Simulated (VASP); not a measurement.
# AlN (P6_3mc) in VASP: notebook

Runs on AlN. Level: r2SCAN. Tasks: single point, relaxation of the atoms.

Program: VASP 6.6.1. These are calculated values, not measurements. Logs are shortened: lines on timing, memory, paths and dates and some standing lists are left out, and cuts for length are marked.

## Step 1: The cell of the first run

It takes space group P6_3mc (No. 186, hexagonal). Conventional cell: a = 3.202 Å, b = 3.202 Å, c = 5.157 Å, α = 90.00°, β = 90.00°, γ = 120.00°. Within 2.6 Å of Al (site symmetry 3m) lie 4 N at 1.95 to 1.96 Å. N (site symmetry 3m) has 4 Al at 1.95 to 1.96 Å within 2.6 Å.

## Step 2: Single point, r2SCAN (11.44 Å³/atom)

The input, POSCAR:

```
AlN
1.0
    3.2015013363      0.0000000000      0.0000000000
   -1.6007506682      2.7725814875      0.0000000000
    0.0000000000      0.0000000000      5.1567823277
Al N
2 2
Direct
    0.3333333333      0.6666666667     -0.0002081017
    0.6666666667      0.3333333333      0.4997918983
    0.3333333333      0.6666666667      0.3802081017
    0.6666666667      0.3333333333      0.8802081017
```

The input, INCAR.step1:

```
ALGO = Normal
EDIFF = 1E-4
ENCUT = 520
GGA = PE
ISMEAR = 0
LASPH = True
LCHARG = False
LREAL = False
LWAVE = True
NBANDS = 16
NELM = 60
PREC = Accurate
SIGMA = 0.02
```

The input, INCAR.step2:

```
ALGO = Normal
EDIFF = 1E-6
ENCUT = 520
ISIF = 2
ISMEAR = 0
ISTART = 1
LASPH = True
LCHARG = False
LMIXTAU = True
LREAL = False
LWAVE = False
METAGGA = R2SCAN
NBANDS = 16
NELM = 60
PREC = Accurate
SIGMA = 0.02
```

The input, KPOINTS:

```
k-points
0
Gamma
  12 12 6
```

Potentials or basis: VASP PAW PBE potentials, release 64 (Al, N).

On the command line:

```sh
cat potpaw_PBE.64/Al/POTCAR potpaw_PBE.64/N/POTCAR > POTCAR
cp INCAR.step1 INCAR
mpirun -np 1 vasp_std > vasp.out
cp INCAR.step2 INCAR
mpirun -np 1 vasp_std > vasp.out
```

OUTCAR:

```text
EDIFF = 1E-6
   ENCUT = 520
   ISIF = 2
   ISMEAR = 0
   ISTART = 1
   LASPH = True
   LREAL = False
   METAGGA = R2SCAN
   NELM = 60
   PREC = Accurate

 ion  position               nearest neighbor table
   1  0.333  0.667  1.000-   4 1.95   4 1.95   4 1.95   3 1.96   2 3.17   2 3.17   2 3.17   2 3.17
                             2 3.17   2 3.17
   2  0.667  0.333  0.500-   3 1.95   3 1.95   3 1.95   4 1.96   1 3.17   1 3.17   1 3.17   1 3.17
                             1 3.17   1 3.17
   3  0.333  0.667  0.380-   2 1.95   2 1.95   2 1.95   1 1.96
   4  0.667  0.333  0.880-   1 1.95   1 1.95   1 1.95   2 1.96

  LATTYP: Found a hexagonal cell.
 ALAT       =     3.2015013363
 C/A-ratio  =     1.6107387710

  Lattice vectors:

 A1 = (   3.2015013363,   0.0000000000,   0.0000000000)
 A2 = (  -1.6007506682,   2.7725814875,   0.0000000000)
 A3 = (   0.0000000000,   0.0000000000,   5.1567823277)

Analysis of symmetry for initial positions (statically):
=====================================================================
 Subroutine PRICEL returns:
 Original cell was already a primitive cell.

 Routine SETGRP: Setting up the symmetry group for a
 hexagonal supercell.

 Subroutine GETGRP returns: Found 12 space group operations
 (whereof  6 operations were pure point group operations)
 out of a pool of 24 trial point group operations.

The static configuration has the point symmetry C_3v.
 The point group associated with its full space group is C_6v.

Analysis of symmetry for dynamics (positions and initial velocities):
=====================================================================
 Subroutine PRICEL returns:
 Original cell was already a primitive cell.

 Routine SETGRP: Setting up the symmetry group for a
 hexagonal supercell.

 Subroutine GETGRP returns: Found 12 space group operations
 (whereof  6 operations were pure point group operations)
 out of a pool of 24 trial point group operations.

The dynamic configuration has the point symmetry C_3v.
 The point group associated with its full space group is C_6v.

 Subroutine INISYM returns: Found 12 space group operations
 (whereof  6 operations are pure point group operations),
 and found     1 'primitive' translations

----------------------------------------------------------------------------------------

                                     Primitive cell

  volume of cell :      45.7738

  direct lattice vectors                    reciprocal lattice vectors
     3.201501336  0.000000000  0.000000000     0.312353454  0.180337351  0.000000000
    -1.600750668  2.772581488  0.000000000     0.000000000  0.360674701  0.000000000
     0.000000000  0.000000000  5.156782328     0.000000000  0.000000000  0.193919374

  length of vectors
     3.201501336  3.201501336  5.156782328     0.360674701  0.360674701  0.193919374

  position of ions in fractional coordinates (direct lattice)
     0.333333333  0.666666667  0.999791898
     0.666666667  0.333333333  0.499791898
     0.333333333  0.666666667  0.380208102
     0.666666667  0.333333333  0.880208102

  ion indices of the primitive-cell ions
   primitive index   ion index
                 1           1
                 2           2
                 3           3
                 4           4

----------------------------------------------------------------------------------------

 KPOINTS: k-points

Automatic generation of k-mesh.
 Grid dimensions read from file:
 generate k-points for:   12   12    6

 Generating k-lattice:

  Cartesian coordinates                     Fractional coordinates (reciprocal lattice)
     0.026029454  0.015028113  0.000000000     0.083333333  0.000000000  0.000000000
     0.000000000  0.030056225  0.000000000     0.000000000  0.083333333  0.000000000
     0.000000000  0.000000000  0.032319896     0.000000000  0.000000000  0.166666667

  Length of vectors
     0.030056225  0.030056225  0.032319896

  Shift w.r.t. Gamma in fractional coordinates (k-lattice)
     0.000000000  0.000000000  0.000000000

 Subroutine IBZKPT returns following result:
 ===========================================

 Found     76 irreducible k-points:

 Following reciprocal coordinates:
            Coordinates               Weight
  0.000000  0.000000  0.000000      1.000000
  0.083333  0.000000  0.000000      6.000000
  0.166667  0.000000  0.000000      6.000000
  0.250000  0.000000  0.000000      6.000000
  0.333333  0.000000  0.000000      6.000000
  0.416667  0.000000  0.000000      6.000000
[... 16 lines left out ...]
  0.250000  0.000000  0.166667     12.000000
  0.333333  0.000000  0.166667     12.000000
 [... further k-points ...]
   k-points           NKPTS =     76   k-points in BZ     NKDIM =     76   number of bands    NBANDS=     16
   number of dos      NEDOS =    301   number of ions     NIONS =      4
   total plane-waves  NPLWV =  23040
   dimension x,y,z NGX =    24 NGY =   24 NGZ =   40
   dimension x,y,z NGXF=    48 NGYF=   48 NGZF=   80
   ions per type =               2   2
   NGX,Y,Z   is equivalent  to a cutoff of  12.46, 12.46, 12.90 a.u.
   NGXF,Y,Z  is equivalent  to a cutoff of  24.93, 24.93, 25.79 a.u.
 SYSTEM =  unknown system
   PREC   = accura    normal or accurate (medium, high low for compatibility)
   ISTART =      1    job   : 0-new  1-cont  2-samecut
   ICHARG =      0    charge: 1-file 2-atom 10-const
   ISPIN  =      1    spin polarized calculation?
   LNONCOLLINEAR =      F non collinear calculations
   LSORBIT =      F    spin-orbit coupling
   LASPH  =      T    aspherical Exc in radial PAW
   ENCUT  =  520.0 eV  38.22 Ry    6.18 a.u.   5.95  5.95  9.59*2*pi/ulx,y,z
   NELM   =     60;   NELMIN=  2; NELMDL=  0     # of ELM steps
   EDIFF  = 0.1E-05   stopping-criterion for ELM
   LREAL  =      F    real-space projection
   EDIFFG = 0.1E-04   stopping-criterion for IOM
   NSW    =      0    number of steps for IOM
   IBRION =     -1    ionic relax: 0-MD 1-quasi-New 2-CG
   NFREE  =      0    steps in history (QN), initial steepest desc. (CG)
   ISIF   =      2    stress and relaxation
   ISYM   =      2    0-nonsym 1-usesym 2-fastsym
   POTIM  = 0.5000    time-step for ionic-motion
   TEBEG  =    0.0;   TEEND  =   0.0 temperature during run
   PSTRESS=    0.0 pullay stress
   NELECT =      16.0000    total number of electrons
   NUPDOWN=      -1.0000    fix difference up-down
   EMIN   =  10.00;   EMAX   =-10.00  energy-range for DOS
   EFERMI =   0.00;   METHOD = LEGACY
   ISMEAR =     0;   SIGMA  =   0.02  broadening in eV -4-tet -1-fermi 0-gaus
   EFERMI_NEDOS =   21; number of points for ismear=-14 and -15
   IALGO  =     38    algorithm
   IMIX   =      4    mixing-type and parameters
     AMIX     =   0.40;   BMIX     =  1.00
     AMIX_MAG =   1.60;   BMIX_MAG =  1.00
  volume/ion in A,a.u.               =      11.44        77.22
  Fermi-wavevector in a.u.,A,eV,Ry     =   1.153212  2.179255 18.094365  1.329898
  Thomas-Fermi vector in A             =   2.289858
   LORBIT       =      0    0 simple, 1 ext, 2 COOP (PROOUT), +10 PAW based schemes
   METAGGA = R2SCAN    functional components
   LHFCALC =     F    Hartree Fock is set to
   AEXX    =    0.0000 exact exchange contribution
   IVDW    =     0    specifies the selected vdW correction
   LEPSILON=     F    determine dielectric tensor
   LRPA    =     F    only Hartree local field effects (RPA)
 non-spin polarized calculation
 Gauss-broadening in eV      SIGMA  =   0.02
  energy-cutoff  :      520.00
  volume of cell :       45.77
 maximum number of plane-waves:      1260
 NGX is ok and might be reduce to    24

 number of electron      16.0000004 magnetization

 Free energy of the ion-electron system (eV)
  ---------------------------------------------------
  ext. energy  EPLUGINS =         0.00000000
  ---------------------------------------------------
  free energy    TOTEN  =       -38.21579922 eV

  energy without entropy =      -38.21579922  energy(sigma->0) =      -38.21579922

 E-fermi :   5.1500     XC(G=0): -10.9913

 val. band max:        5.0110569908   @ k =   0.0000   0.0000   0.0000
 cond. band min:       9.0989975717   @ k =   0.0000   0.0000   0.0000
 fundamental gap:      4.0879405809
 Fermi energy:         5.1499965021

 k-point     1 :       0.0000    0.0000    0.0000
  band No.  band energies     occupation
      1     -10.3796      2.00000
      2      -8.5567      2.00000
      3      -0.6244      2.00000
      4       4.2327      2.00000
      5       4.2327      2.00000
      6       4.8564      2.00000
[... 8 lines left out ...]
     15      18.2736      0.00000
     16      18.2736      0.00000

 k-point     2 :       0.0833    0.0000    0.0000
  band No.  band energies     occupation
      1     -10.2999      2.00000
      2      -8.5122      2.00000
      3      -0.5242      2.00000
      4       3.8413      2.00000
      5       4.1237      2.00000
      6       4.4412      2.00000
[... 8 lines left out ...]
     15      18.2173      0.00000
     16      18.3541      0.00000

 k-point     3 :       0.1667    0.0000    0.0000
  band No.  band energies     occupation
      1     -10.0688      2.00000
      2      -8.3915      2.00000
      3      -0.2294      2.00000
      4       2.8830      2.00000
      5       3.5768      2.00000
      6       3.8642      2.00000
[... 8 lines left out ...]
     15      17.6479      0.00000
     16      18.0958      0.00000

 k-point     4 :       0.2500    0.0000    0.0000
  band No.  band energies     occupation
      1      -9.7129      2.00000
      2      -8.2328      2.00000
      3       0.2396      2.00000
      4       1.7687      2.00000
      5       2.6429      2.00000
      6       3.5631      2.00000
[... 8 lines left out ...]
     15      17.1695      0.00000
     16      18.5689      0.00000

 k-point     5 :       0.3333    0.0000    0.0000
  band No.  band energies     occupation
      1      -9.2840      2.00000
      2      -8.1001      2.00000
      3       0.7252      2.00000
      4       0.9033      2.00000
      5       1.8245      2.00000
      6       3.2998      2.00000
[... 8 lines left out ...]
     15      17.2339      0.00000
     16      19.6081      0.00000

 k-point     6 :       0.4167    0.0000    0.0000
  band No.  band energies     occupation
      1      -8.8773      2.00000
      2      -8.0605      2.00000
      3       0.1092      2.00000
      4       1.2183      2.00000
      5       1.5302      2.00000
      6       3.1240      2.00000
[... 8 lines left out ...]
     15      17.8860      0.00000
     16      20.1880      0.00000
[... 267 lines left out ...]
 k-point    21 :       0.0833    0.0000    0.1667
  band No.  band energies     occupation
      1     -10.2067      2.00000
      2      -8.6726      2.00000
      3      -0.2128      2.00000
      4       3.8800      2.00000
      5       4.1022      2.00000
      6       4.1682      2.00000
[... 8 lines left out ...]
     15      17.8610      0.00000
     16      18.0448      0.00000

 k-point    22 :       0.1667    0.0000    0.1667
  band No.  band energies     occupation
      1      -9.9795      2.00000
      2      -8.5379      2.00000
      3       0.0313      2.00000
      4       2.9351      2.00000
      5       3.3576      2.00000
      6       3.9183      2.00000
[... 8 lines left out ...]
     15      17.6835      0.00000
     16      18.1579      0.00000

 k-point    23 :       0.2500    0.0000    0.1667
  band No.  band energies     occupation
      1      -9.6309      2.00000
      2      -8.3554      2.00000
      3       0.3576      2.00000
      4       1.9067      2.00000
      5       2.4919      2.00000
      6       3.6258      2.00000
[... 8 lines left out ...]
     15      17.5170      0.00000
     16      18.6040      0.00000

 k-point    24 :       0.3333    0.0000    0.1667
  band No.  band energies     occupation
      1      -9.2139      2.00000
      2      -8.1901      2.00000
      3       0.3876      2.00000
      4       1.2642      2.00000
      5       1.8619      2.00000
      6       3.3684      2.00000
[... 8 lines left out ...]
     15      17.5471      0.00000
     16      19.4995      0.00000

 [... further k-points ...]
[... 5 lines left out ...]
  --------------------------------------------------------------------------------------
  -------------------------------------------------------------------------------------
  Total       -4.8671738     -4.8671738     -4.8909695      0.0000000     -0.0000000     -0.0000000
  in kB     -170.3611771   -170.3611771   -171.1940765      0.0000000     -0.0000000     -0.0000000
  external PRESSURE =    -170.6388102 kB  Pullay stress =       0.0000000 kB

 VOLUME and BASIS-vectors are now :
 -----------------------------------------------------------------------------
  energy-cutoff  :      520.00
  volume of cell :       45.77
      direct lattice vectors                 reciprocal lattice vectors
     3.201501336  0.000000000  0.000000000     0.312353454  0.180337351  0.000000000
    -1.600750668  2.772581488  0.000000000     0.000000000  0.360674701  0.000000000
     0.000000000  0.000000000  5.156782328     0.000000000  0.000000000  0.193919374

 POSITION                                       TOTAL-FORCE (eV/Angst)
 -----------------------------------------------------------------------------------
     -0.00000      1.84839      5.15571        -0.000000      0.000000      0.003170
      1.60075      0.92419      2.57732         0.000000      0.000000      0.003170
     -0.00000      1.84839      1.96065        -0.000000      0.000000     -0.003170
      1.60075      0.92419      4.53904        -0.000000      0.000000     -0.003170
 -----------------------------------------------------------------------------------
    total drift:                                0.000000      0.000000     -0.023824

  FREE ENERGIE OF THE ION-ELECTRON SYSTEM (eV)
  ---------------------------------------------------
  free  energy   TOTEN  =       -38.2157992234 eV

  energy  without entropy=      -38.2157992234  energy(sigma->0) =      -38.21579922
```

Run time: 68 s. Hardware: 1 thread of Intel Xeon 8481C, shared host; peak memory 0.19 GiB.

Results:

- Free energy: -38.2158 eV
- Pressure: -17.1 GPa
- Largest force: 0.003 eV/Å
- Band gap on the k mesh: 4.09 eV

Forces on the atoms (eV/Å):
```
Al   0.000  0.000  0.003
Al   0.000  0.000  0.003
N    0.000  0.000 -0.003
N    0.000  0.000 -0.003
```

Stress tensor (GPa, compression positive):
```
-17.04   0.00   0.00
  0.00 -17.04   0.00
  0.00   0.00 -17.12
```

Caveat: the cell stands under tension; the PAW data sets were made with another functional, which shifts forces and pressure a little. A k mesh can miss the band edges.

## Step 3: Relaxation of the atoms, r2SCAN

This run uses another cell than the first one, of 10.45 Å³/atom.

The input, POSCAR:

```
AlN
1.0
    3.1130000000      0.0000000000      0.0000000000
   -1.5565000000      2.6959370820      0.0000000000
    0.0000000000      0.0000000000      4.9810000000
Al N
2 2
Direct
    0.3333333333      0.6666666667      0.0000000000
    0.6666666667      0.3333333333      0.5000000000
    0.3333333333      0.6666666667      0.3800000000
    0.6666666667      0.3333333333      0.8800000000
```

The input, INCAR.step1:

```
  PREC = Accurate
  ENCUT = 520
  ISMEAR = 0
  SIGMA = 0.02
  LREAL = F
  LASPH = T
  NELM = 80
  GGA = PE
  ALGO = Normal
  EDIFF = 1E-4
  LWAVE = T
  LCHARG = F
```

The input, INCAR.step2:

```
  PREC = Accurate
  ENCUT = 520
  EDIFF = 1E-6
  ISMEAR = 0
  SIGMA = 0.02
  LREAL = F
  LASPH = T
  NELM = 80
  ALGO = Normal
  ISIF = 2
  LWAVE = F
  LCHARG = F
  METAGGA = R2SCAN
  LMIXTAU = T
  IBRION = 2
  NSW = 60
  EDIFFG = -0.01
  ISTART = 1
```

The input, KPOINTS:

```
Automatic mesh
0
Gamma
  12 12 6
```

Potentials or basis: VASP PAW PBE potentials, release 64 (Al, N).

On the command line:

```sh
cat potpaw_PBE.64/Al/POTCAR potpaw_PBE.64/N/POTCAR > POTCAR
cp INCAR.step1 INCAR
mpirun -np 1 vasp_std > vasp.out
cp INCAR.step2 INCAR
mpirun -np 1 vasp_std > vasp.out
```

OUTCAR:

```text
PREC = Accurate
   ENCUT = 520
   EDIFF = 1E-6
   ISMEAR = 0
   LREAL = F
   LASPH = T
   NELM = 80
   ISIF = 2
   METAGGA = R2SCAN
   IBRION = 2
   NSW = 60
   EDIFFG = -0.01
   ISTART = 1

 ion  position               nearest neighbor table
   1  0.333  0.667  0.000-   3 1.89   4 1.89   4 1.89   4 1.89   2 3.07   2 3.07   2 3.07   2 3.07
                             2 3.07   2 3.07
   2  0.667  0.333  0.500-   4 1.89   3 1.89   3 1.89   3 1.89   1 3.07   1 3.07   1 3.07   1 3.07
                             1 3.07   1 3.07
   3  0.333  0.667  0.380-   1 1.89   2 1.89   2 1.89   2 1.89
   4  0.667  0.333  0.880-   2 1.89   1 1.89   1 1.89   1 1.89

  LATTYP: Found a hexagonal cell.
 ALAT       =     3.1130000000
 C/A-ratio  =     1.6000642467

  Lattice vectors:

[... 275 lines left out ...]
 cond. band min:      10.7543829377   @ k =   0.0000   0.0000   0.0000
 fundamental gap:      4.8699900196
 Fermi energy:         6.0556966641

 k-point     1 :       0.0000    0.0000    0.0000
  band No.  band energies     occupation
      1     -10.0784      2.00000
      2      -7.9641      2.00000
      3      -0.1683      2.00000
      4       4.9843      2.00000
      5       4.9843      2.00000
      6       5.6485      2.00000
      7       5.6485      2.00000
      8       5.8844      2.00000
      9      10.7544      0.00000
     10      13.3590      0.00000
     11      17.4627      0.00000
     12      17.8699      0.00000
[... 331 lines left out ...]
 k-point    24 :       0.3333    0.0000    0.1667
  band No.  band energies     occupation
      1      -8.7654      2.00000
      2      -7.5646      2.00000
      3       0.9234      2.00000
      4       1.9004      2.00000
      5       2.5102      2.00000
      6       4.0613      2.00000
      7       5.0801      2.00000
      8       5.2023      2.00000
      9      12.4306      0.00000
     10      13.2596      0.00000
     11      15.2020      0.00000
     12      16.9719      0.00000

 [... further k-points ...]
[... 5 lines left out ...]
  --------------------------------------------------------------------------------------
  -------------------------------------------------------------------------------------
  Total       -0.4009890     -0.4009890     -0.2593861      0.0000000      0.0000000      0.0000000
  in kB      -15.3687186    -15.3687186     -9.9414978      0.0000000      0.0000000      0.0000000
  external PRESSURE =     -13.5596450 kB  Pullay stress =       0.0000000 kB
[... 19 lines left out ...]
  FREE ENERGIE OF THE ION-ELECTRON SYSTEM (eV)
  ---------------------------------------------------
  free  energy   TOTEN  =       -38.4555686269 eV

  energy  without entropy=      -38.4555686269  energy(sigma->0) =      -38.45556863

 reached required accuracy - stopping structural energy minimisation
```

It took 4.8 min on 1 thread of Intel Xeon 8481C, shared host; peak memory 0.18 GiB.

Results:

```yaml
Free_energy: -38.4556 eV
Energy_gained_by_relaxing: 0.3 meV/atom
Ionic_steps: 3
Pressure_after_relaxing: -1.4 GPa
Band_gap_on_the_k_mesh: 4.87 eV
```

Step by step:
| step | energy change (eV) | largest force (eV/Å) | pressure (GPa) |
| --- | --- | --- | --- |
| 1 | 0.0000 | 0.1252 | -1.33 |
| 2 | -0.0011 | 0.0350 | -1.36 |
| 3 | -0.0012 | 0.0003 | -1.36 |

Final structure:
```
Al N
1.0
     3.11300    0.00000    0.00000
    -1.55650    2.69594    0.00000
     0.00000    0.00000    4.98100
Al N
2 2
Direct
  0.33333 0.66667 0.99906
  0.66667 0.33333 0.49906
  0.33333 0.66667 0.38094
  0.66667 0.33333 0.88094
```

Caveat: the PAW data sets were made with another functional, which shifts forces and pressure a little. A k mesh can miss the band edges.

(Part 1 of 2 ends here.)
